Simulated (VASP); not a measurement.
A run of VASP 6.6.1 is set up as follows.

File POSCAR:

```
Au
1.0
    2.8902928730      0.0000000000      0.0000000000
   -1.4451464365      2.5030670524      0.0000000000
    0.0000000000      0.0000000000      4.8647145825
Au
2
Direct
    0.3333333333      0.6666666667      0.7500000000
    0.6666666667      0.3333333333      0.2500000000
```

Contents of INCAR.step1:

```
ALGO = Normal
EDIFF = 1E-4
ENCUT = 520
GGA = PE
ISMEAR = 0
LASPH = True
LCHARG = False
LREAL = False
LWAVE = True
NBANDS = 18
NELM = 60
PREC = Accurate
SIGMA = 0.1
```

The input INCAR.step2:

```
ALGO = Normal
EDIFF = 1E-6
ENCUT = 520
ISIF = 2
ISMEAR = 0
ISTART = 1
LASPH = True
LCHARG = False
LMIXTAU = True
LREAL = False
LWAVE = False
METAGGA = R2SCAN
NBANDS = 18
NELM = 60
PREC = Accurate
SIGMA = 0.1
```

Contents of KPOINTS:

```
k-points
0
Gamma
  18 18 10
```

Potentials or basis: VASP PAW PBE potentials, release 64 (Au).

Launch:

```sh
$ cat potpaw_PBE.64/Au/POTCAR > POTCAR
$ cp INCAR.step1 INCAR
$ mpirun -np 1 vasp_std > vasp.out
$ cp INCAR.step2 INCAR
$ mpirun -np 1 vasp_std > vasp.out
```

Q: Predict the pressure.

A: 0.3 GPa.

Q: Predict the band gap on the k mesh.

A: Zero (bands 11 and 12 overlap by 7.15 eV).

Caveat: the PAW data sets were made with another functional, which shifts forces and pressure a little; spin-orbit coupling is left out, which moves the levels of the heavy elements.

Timing: the r2SCAN single point behind this (2 atoms in its input) needed 2.5 min of wall time on one MPI rank of Intel Xeon 6975P-C (Granite Rapids). The host was shared with other jobs.
